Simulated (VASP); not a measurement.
# NaH6 (Pm-3m) in VASP: a series of runs

The runs below take NaH6 through relaxation of cell and atoms, single point, with PBE.

Program: VASP 6.6.1. These are calculated values, not measurements. Logs are shortened: lines on timing, memory, paths and dates and some standing lists are left out, and cuts for length are marked.

**1. The cell of the first run**

Symmetry: Pm-3m, No. 221, cubic system. The conventional cell has a = 3.834 Å, b = 3.834 Å, c = 3.834 Å, α = 90.00°, β = 90.00°, γ = 90.00°. Na (site symmetry m-3m) has 24 H at 2.74 Å within 3.6 Å. H (site symmetry 4mm) has 1 H at 0.84 Å within 1.1 Å.

The cell was generated, and may not be a known phase.

**2. Relaxation of cell and atoms, PBE**

File INCAR:

```
ALGO     = Normal         # electronic algorithm
EDIFF    = 1E-7           # SCF threshold, eV
EDIFFG   = -0.01          # ionic threshold
ENCUT    = 500            # plane-wave cutoff, eV
GGA      = PE             # functional
GGA_COMPAT= False        
IBRION   = 2              # ionic algorithm
ISIF     = 3              # what is computed and relaxed
ISMEAR   = 0              # smearing method
LASPH    = True           # aspherical terms in the spheres
LCHARG   = False          # write CHGCAR
LREAL    = False          # projectors in reciprocal space
LWAVE    = False          # write WAVECAR
NELM     = 120            # most SCF steps
NELMIN   = 4            
NSW      = 100            # ionic steps
PREC     = Accurate       # precision mode
SIGMA    = 0.1            # smearing width, eV
```

File KPOINTS:

```
k-points
0
Gamma
  10 10 10
```

File POSCAR:

```
NaH6
1.0
    3.8343243328      0.0000000000      0.0000000000
    0.0000000000      3.8343243328      0.0000000000
    0.0000000000      0.0000000000      3.8343243328
Na H
1 6
Direct
    0.5000000000      0.5000000000      0.5000000000
    0.0000000000      0.0000000000      0.3903593600
    0.0000000000      0.0000000000      0.6096406400
    0.3903593600      0.0000000000      0.0000000000
    0.6096406400      0.0000000000      0.0000000000
    0.0000000000      0.3903593600      0.0000000000
    0.0000000000      0.6096406400      0.0000000000
```

Potentials or basis: VASP PAW PBE potentials, release 64 (Na_pv, H).

The run is started by

```console
cat potpaw_PBE.64/Na_pv/POTCAR potpaw_PBE.64/H/POTCAR > POTCAR
mpirun -np 1 vasp_std > vasp.out
```

OUTCAR:

```text
EDIFF = 1E-7
   EDIFFG = -0.01
   ENCUT = 500
   GGA = PE
   IBRION = 2
   ISIF = 3
   ISMEAR = 0
   LASPH = True
   LREAL = False
   NELM = 120
   NELMIN = 4
   NSW = 100
   PREC = Accurate

 ion  position               nearest neighbor table
   1  0.500  0.500  0.500-
   2  0.000  0.000  0.390-   3 0.84
   3  0.000  0.000  0.610-   2 0.84
   4  0.390  0.000  0.000-   5 0.84
   5  0.610  0.000  0.000-   4 0.84
   6  0.000  0.390  0.000-   7 0.84
   7  0.000  0.610  0.000-   6 0.84

  LATTYP: Found a simple cubic cell.
 ALAT       =     3.8343243328

  Lattice vectors:

 A1 = (   3.8343243328,   0.0000000000,   0.0000000000)
 A2 = (   0.0000000000,   3.8343243328,   0.0000000000)
 A3 = (   0.0000000000,   0.0000000000,   3.8343243328)

Analysis of symmetry for initial positions (statically):
=====================================================================
 Subroutine PRICEL returns:
 Original cell was already a primitive cell.

 Routine SETGRP: Setting up the symmetry group for a
 simple cubic supercell.

 Subroutine GETGRP returns: Found 48 space group operations
 (whereof 48 operations were pure point group operations)
 out of a pool of 48 trial point group operations.

The static configuration has the point symmetry O_h .

Analysis of symmetry for dynamics (positions and initial velocities):
=====================================================================
 Subroutine PRICEL returns:
 Original cell was already a primitive cell.

 Routine SETGRP: Setting up the symmetry group for a
 simple cubic supercell.

 Subroutine GETGRP returns: Found 48 space group operations
 (whereof 48 operations were pure point group operations)
 out of a pool of 48 trial point group operations.

The dynamic configuration has the point symmetry O_h .

 Subroutine INISYM returns: Found 48 space group operations
 (whereof 48 operations are pure point group operations),
 and found     1 'primitive' translations

----------------------------------------------------------------------------------------

                                     Primitive cell

  volume of cell :      56.3724

  direct lattice vectors                    reciprocal lattice vectors
     3.834324333  0.000000000  0.000000000     0.260802142  0.000000000  0.000000000
     0.000000000  3.834324333  0.000000000     0.000000000  0.260802142  0.000000000
     0.000000000  0.000000000  3.834324333     0.000000000  0.000000000  0.260802142

  length of vectors
[... 125 lines left out ...]
 Gauss-broadening in eV      SIGMA  =   0.10
  energy-cutoff  :      500.00
  volume of cell :       56.37
 maximum number of plane-waves:      1472
 NGX is ok and might be reduce to    28
   NGX = 13   NGY = 13   NGZ = 13

--------------------------------------- Ionic step        1  -------------------------------------------

 number of electron      12.9999998 magnetization

 Free energy of the ion-electron system (eV)
  ---------------------------------------------------
  ext. energy  EPLUGINS =         0.00000000
  ---------------------------------------------------
  free energy    TOTEN  =       -20.13637872 eV

  energy without entropy =      -20.12729604  energy(sigma->0) =      -20.13183738

------------------------ aborting loop because EDIFF is reached ----------------------------------------

  FORCE on cell =-STRESS in cart. coord.  units (eV):
  Direction    XX          YY          ZZ          XY          YZ          ZX
  --------------------------------------------------------------------------------------
  -------------------------------------------------------------------------------------
  Total        0.0644752      0.0644752      0.0644752      0.0000000      0.0000000     -0.0000000
  in kB        1.8324683      1.8324683      1.8324683      0.0000000      0.0000000     -0.0000000
  external PRESSURE =       1.8324683 kB  Pullay stress =       0.0000000 kB
[... 104 lines left out ...]
  FREE ENERGIE OF THE ION-ELECTRON SYSTEM (eV)
  ---------------------------------------------------
  free  energy   TOTEN  =       -20.1404641382 eV

  energy  without entropy=      -20.1319809238  energy(sigma->0) =      -20.13622253

[... ionic steps 4 to 7 ...]

--------------------------------------- Ionic step        8  -------------------------------------------

 number of electron      13.0000024 magnetization

------------------------ aborting loop because EDIFF is reached ----------------------------------------
[... 77 lines left out ...]
--------------------------------------- Ionic step       10  -------------------------------------------

 number of electron      13.0000024 magnetization

 Free energy of the ion-electron system (eV)
  ---------------------------------------------------
  ext. energy  EPLUGINS =         0.00000000
  ---------------------------------------------------
  free energy    TOTEN  =       -20.15133335 eV

  energy without entropy =      -20.14292754  energy(sigma->0) =      -20.14713044

 E-fermi :   2.2382     XC(G=0):  -7.5637

 val. band max:        2.1971260847   @ k =   0.4000   0.3000   0.1000
 cond. band min:       2.2784296233   @ k =   0.3000   0.2000   0.1000
 fundamental gap:      0.0813035386
 Fermi energy:         2.2381660358

 k-point     1 :       0.0000    0.0000    0.0000
  band No.  band energies     occupation
      1     -24.7472      2.00000
      2     -24.7472      2.00000
      3     -24.7472      2.00000
      4      -9.5565      2.00000
      5      -5.3790      2.00000
      6      -5.3790      2.00000
      7       3.8404      0.00000
      8       3.8404      0.00000
      9       3.8404      0.00000
     10       4.8623      0.00000
[... 287 lines left out ...]
 k-point    24 :       0.3000    0.1000    0.1000
  band No.  band energies     occupation
      1     -24.7548      2.00000
      2     -24.7477      2.00000
      3     -24.7476      2.00000
      4      -8.8457      2.00000
      5      -6.3358      2.00000
      6      -5.4631      2.00000
      7       2.6439      0.00000
      8       4.6148      0.00000
      9       4.7992      0.00000
     10       6.0609      0.00000

 [... further k-points ...]

------------------------ aborting loop because EDIFF is reached ----------------------------------------

  FORCE on cell =-STRESS in cart. coord.  units (eV):
  Direction    XX          YY          ZZ          XY          YZ          ZX
  --------------------------------------------------------------------------------------
  -------------------------------------------------------------------------------------
  Total       -0.0032498     -0.0032498     -0.0032498      0.0000000     -0.0000000      0.0000000
  in kB       -0.0853928     -0.0853928     -0.0853928      0.0000000     -0.0000000      0.0000000
  external PRESSURE =      -0.0853928 kB  Pullay stress =       0.0000000 kB
[... 22 lines left out ...]
  FREE ENERGIE OF THE ION-ELECTRON SYSTEM (eV)
  ---------------------------------------------------
  free  energy   TOTEN  =       -20.1513333471 eV

  energy  without entropy=      -20.1429275386  energy(sigma->0) =      -20.14713044

 reached required accuracy - stopping structural energy minimisation
```

CONTCAR:

```text
NaH6
   1.00000000000000
     3.9359518929220449   -0.0000000000000000   -0.0000000000000000
    -0.0000000000000000    3.9359518929220449   -0.0000000000000000
     0.0000000000000000    0.0000000000000000    3.9359518929220449
  Na              H
     1     6
Direct
     0.5000000000000000    0.5000000000000000    0.5000000000000000
     1.0000000000000000    0.0000000000000000    0.3957060885195208
     1.0000000000000000    0.0000000000000000    0.6042939114804790
     0.3957060885195208    0.0000000000000000    0.0000000000000000
     0.6042939114804790    0.0000000000000000    0.0000000000000000
     1.0000000000000000    0.3957060885195208    0.0000000000000000
     1.0000000000000000    0.6042939114804790    0.0000000000000000

  0.00000000E+00  0.00000000E+00  0.00000000E+00
  0.00000000E+00  0.00000000E+00  0.00000000E+00
  0.00000000E+00  0.00000000E+00  0.00000000E+00
  0.00000000E+00  0.00000000E+00  0.00000000E+00
  0.00000000E+00  0.00000000E+00  0.00000000E+00
  0.00000000E+00  0.00000000E+00  0.00000000E+00
  0.00000000E+00  0.00000000E+00  0.00000000E+00
```

Run time: 85 s. Hardware: 1 thread of Intel Xeon (Emerald Rapids), shared host; peak memory 0.17 GiB.

Results:

| Item | Value |
| --- | --- |
| Free energy | -20.1513 eV |
| Relaxed volume | 8.71 Å³/atom |
| Relaxed cell | a = 3.936 Å, b = 3.936 Å, c = 3.936 Å, α = 90.00°, β = 90.00°, γ = 90.00° |
| Space group after relaxing (to 0.1 Å) | Pm-3m (No. 221) |
| Energy gained by relaxing | 2.1 meV/atom |
| Ionic steps | 10 |
| Pressure after relaxing | 0.0 GPa |
| Band gap on the k mesh | zero (an odd number of electrons rules out a gap without spin polarisation) |

The path:
| step | energy change (eV) | largest force (eV/Å) | pressure (GPa) | volume (Å³) |
| --- | --- | --- | --- | --- |
| 1 | 0.0000 | 0.1996 | 0.18 | 56.37 |
| 2 | -0.0032 | 0.1076 | 1.15 | 56.45 |
| 3 | -0.0041 | 0.0069 | 0.83 | 56.42 |
| 4 | -0.0057 | 0.0070 | 0.77 | 56.76 |
| 5 | -0.0098 | 0.0081 | 0.57 | 57.76 |
| 6 | -0.0143 | 0.0150 | 0.22 | 59.81 |
| 7 | -0.0149 | 0.0203 | 0.08 | 60.85 |
| 8 | -0.0149 | 0.0209 | 0.06 | 60.96 |
| 9 | -0.0140 | 0.1048 | -0.30 | 61.03 |
| 10 | -0.0150 | 0.0001 | -0.01 | 60.97 |

Final structure:
```cif
data_structure
_symmetry_space_group_name_H-M 'P 1'
_symmetry_Int_Tables_number 1
_cell_length_a 3.9360
_cell_length_b 3.9360
_cell_length_c 3.9360
_cell_angle_alpha 90.000
_cell_angle_beta 90.000
_cell_angle_gamma 90.000
_cell_volume 60.97
loop_
_atom_site_label
_atom_site_type_symbol
_atom_site_fract_x
_atom_site_fract_y
_atom_site_fract_z
_atom_site_occupancy
Na1 Na 0.50000 0.50000 0.50000 1
H1 H 0.00000 0.00000 0.39571 1
H2 H 0.00000 0.00000 0.60429 1
H3 H 0.39571 0.00000 0.00000 1
H4 H 0.60429 0.00000 0.00000 1
H5 H 0.00000 0.39571 0.00000 1
H6 H 0.00000 0.60429 0.00000 1
```

Caveat: an odd number of electrons without spin polarisation forces a metal; a magnetic or distorted state may lie lower.

**3. Single point, PBE**

This run uses another cell than the first one, of 9.14 Å³/atom.

File INCAR:

```
SYSTEM = NaH6
PREC = Accurate
ENCUT = 500
EDIFF = 1E-6
ISMEAR = 0
SIGMA = 0.1
LREAL = .FALSE.
LASPH = .TRUE.
NELM = 120
ALGO = Normal
ISIF = 2
LWAVE = .FALSE.
LCHARG = .FALSE.
GGA = PE
NBANDS = 16
GGA_COMPAT = .FALSE.
```

File KPOINTS:

```
Automatic mesh
0
G
  4 4 4
  0 0 0
```

File POSCAR:

```
NaH6
1.0
    3.9996011800      0.0000000000      0.0000000000
    0.0000000000      3.9996011800      0.0000000000
    0.0000000000      0.0000000000      3.9996011800
Na H
1 6
Direct
    0.5000000000      0.5000000000      0.5000000000
    0.0000000000      0.0000000000      0.2994000000
    0.0000000000      0.0000000000      0.7006000000
    0.2994000000      0.0000000000      0.0000000000
    0.7006000000      0.0000000000      0.0000000000
    0.0000000000      0.2994000000      0.0000000000
    0.0000000000      0.7006000000      0.0000000000
```

Potentials or basis: VASP PAW PBE potentials, release 64 (Na_pv, H).

The run is started by

```console
cat potpaw_PBE.64/Na_pv/POTCAR potpaw_PBE.64/H/POTCAR > POTCAR
mpirun -np 1 vasp_std > vasp.out
```

Wall time 8.9 s (1 thread of Intel Xeon 8481C, shared host); peak memory 0.16 GiB.

The run converged. Its results:

```yaml
Free_energy: -16.2294 eV
Pressure: -11.4 GPa
Largest_force: 1.192 eV/Å
Band_gap_on_the_k_mesh: zero (an odd number of electrons rules out a gap without spin polarisation)
```

Forces in eV/Å, atoms in the order of the input:
```
Na   0.000  0.000  0.000
H    0.000  0.000  1.192
H    0.000  0.000 -1.192
H    1.192  0.000  0.000
H   -1.192  0.000  0.000
H    0.000  1.192  0.000
H    0.000 -1.192  0.000
```

Levels at points of the mesh, in eV from the Fermi level:
```
           k point  band 4  band 5  band 6  band 7  band 8  band 9
(0.00, 0.00, 0.00)   -9.76   -1.20   -1.20   -0.11   -0.11   -0.11
(0.50, 0.00, 0.00)   -8.84   -5.23   -0.89    0.26    0.26    2.58
(0.50, 0.50, 0.00)   -7.86   -4.71   -4.71    0.60    1.22    1.65
(0.50, 0.50, 0.50)   -6.58   -4.35   -4.35   -4.35    3.07    3.07
```

Caveat: the k points lie up to 0.39 Å⁻¹ apart, too coarse for converged energies and pressures of a metal; an odd number of electrons without spin polarisation forces a metal; a magnetic or distorted state may lie lower.

**4. Relaxation of cell and atoms, PBE**

This run uses another cell than the first one, of 9.37 Å³/atom.

File INCAR:

```
SYSTEM = NaH6
ALGO     = Normal         ! electronic algorithm
EDIFF    = 1E-7           ! SCF threshold, eV
EDIFFG   = -0.01          ! ionic threshold
ENCUT    = 500            ! plane-wave cutoff, eV
GGA      = PE             ! functional
GGA_COMPAT= .FALSE.      
IBRION   = 2              ! ionic algorithm
ISIF     = 3              ! what is computed and relaxed
ISMEAR   = 0              ! smearing method
LASPH    = .TRUE.         ! aspherical terms in the spheres
LCHARG   = .FALSE.        ! write CHGCAR
LREAL    = .FALSE.        ! projectors in reciprocal space
LWAVE    = .FALSE.        ! write WAVECAR
NELM     = 120            ! most SCF steps
NELMIN   = 4            
NSW      = 100            ! ionic steps
PREC     = Accurate       ! precision mode
SIGMA    = 0.1            ! smearing width, eV
```

File KPOINTS:

```
k-points
0
G
  10 10 10
  0 0 0
```

File POSCAR:

```
NaH6
1.0
    4.0335219257      0.0000000000      0.0000000000
    0.0000000000      4.0335219257      0.0000000000
    0.0000000000      0.0000000000      4.0335219257
Na H
1 6
Direct
    0.5000000000      0.5000000000      0.5000000000
    0.0000000000      0.0000000000      0.3991693561
    0.0000000000      0.0000000000      0.6008306439
    0.3991693561      0.0000000000      0.0000000000
    0.6008306439      0.0000000000      0.0000000000
    0.0000000000      0.3991693561      0.0000000000
    0.0000000000      0.6008306439      0.0000000000
```

The run is started by

```console
cat potpaw_PBE.64/Na_pv/POTCAR potpaw_PBE.64/H/POTCAR > POTCAR
mpirun -np 1 vasp_std > vasp.out
```

Run time: 1.9 min. Hardware: 1 thread of AMD EPYC 7R13 (Zen 3), shared host; peak memory 0.15 GiB.

It converged, with:

* Free energy: -20.1696 eV
* Relaxed volume: 8.98 Å³/atom
* Relaxed cell: a = 3.975 Å, b = 3.975 Å, c = 3.975 Å, α = 90.00°, β = 90.00°, γ = 90.00°
* Space group after relaxing (to 0.1 Å): Pm-3m (No. 221)
* Energy gained by relaxing: 0.3 meV/atom
* Ionic steps: 10
* Pressure after relaxing: 0.0 GPa
* Band gap on the k mesh: zero (an odd number of electrons rules out a gap without spin polarisation)

Step by step:
| step | energy change (eV) | largest force (eV/Å) | pressure (GPa) | volume (Å³) |
| --- | --- | --- | --- | --- |
| 1 | 0.0000 | 0.0058 | -0.25 | 65.62 |
| 2 | -0.0002 | 0.0097 | -0.23 | 65.49 |
| 3 | -0.0008 | 0.0214 | -0.16 | 65.07 |
| 4 | -0.0016 | 0.0451 | -0.02 | 64.26 |
| 5 | -0.0017 | 0.0928 | 0.28 | 62.64 |
| 6 | -0.0019 | 0.0716 | 0.14 | 63.37 |
| 7 | -0.0020 | 0.0631 | 0.12 | 63.31 |
| 8 | -0.0023 | 0.0381 | 0.08 | 63.12 |
| 9 | -0.0024 | 0.0108 | -0.02 | 62.74 |
| 10 | -0.0024 | 0.0009 | 0.00 | 62.83 |

Final structure:
```
CELL_PARAMETERS angstrom
3.97545 0.00000 0.00000
0.00000 3.97545 0.00000
0.00000 0.00000 3.97545
ATOMIC_POSITIONS crystal
Na 0.50000 0.50000 0.50000
H 0.00000 0.00000 0.39716
H 0.00000 0.00000 0.60284
H 0.39716 0.00000 0.00000
H 0.60284 0.00000 0.00000
H 0.00000 0.39716 0.00000
H 0.00000 0.60284 0.00000
```

Levels at points of the mesh, in eV from the Fermi level:
```csv
k point,band 2,band 3,band 4,band 5,band 6,band 7,band 8,band 9,band 10
"(0.00, 0.00, 0.00)",-26.97,-26.97,-11.65,-7.66,-7.66,1.62,1.62,1.62,2.49
"(0.50, 0.00, 0.00)",-26.97,-26.97,-10.53,-9.33,-7.54,1.02,2.70,2.70,3.42
"(0.50, 0.50, 0.00)",-26.98,-26.97,-9.28,-9.04,-9.04,-0.40,0.68,3.52,3.52
"(0.50, 0.50, 0.50)",-26.98,-26.98,-8.86,-8.86,-8.86,-2.25,1.02,1.02,1.02
```

Caveat: an odd number of electrons without spin polarisation forces a metal; a magnetic or distorted state may lie lower.

**5. The runs side by side**

| task | cell | k mesh | gap on the mesh (eV) | pressure (GPa) | relaxed volume (Å³/atom) |
| --- | --- | --- | --- | --- | --- |
| relaxation of cell and atoms | relaxed from a = 3.834 Å, 7 atoms, atomic positions A | 10 × 10 × 10 | none | 0.0 | 8.71 |
| single point | a = 4.000 Å, 7 atoms, atomic positions B | 4 × 4 × 4 | none | -11.4 | - |
| relaxation of cell and atoms | relaxed from a = 4.034 Å, 7 atoms, atomic positions C | 10 × 10 × 10 | none | 0.0 | 8.98 |

Alike in all rows: level PBE; potentials or basis VASP PAW PBE potentials, release 64 (Na_pv, H); no spin polarisation; cutoff (eV) 500; smearing gaussian 0.1 eV.

Caveats: some runs use coarse meshes; an odd number of electrons without spin polarisation forces a metal; a magnetic or distorted state may lie lower.

Total energies depend on the potentials used, so only differences within one code and one set of settings carry meaning.

The gap in the log of VASP goes by the Fermi energy; the results here count the filled bands.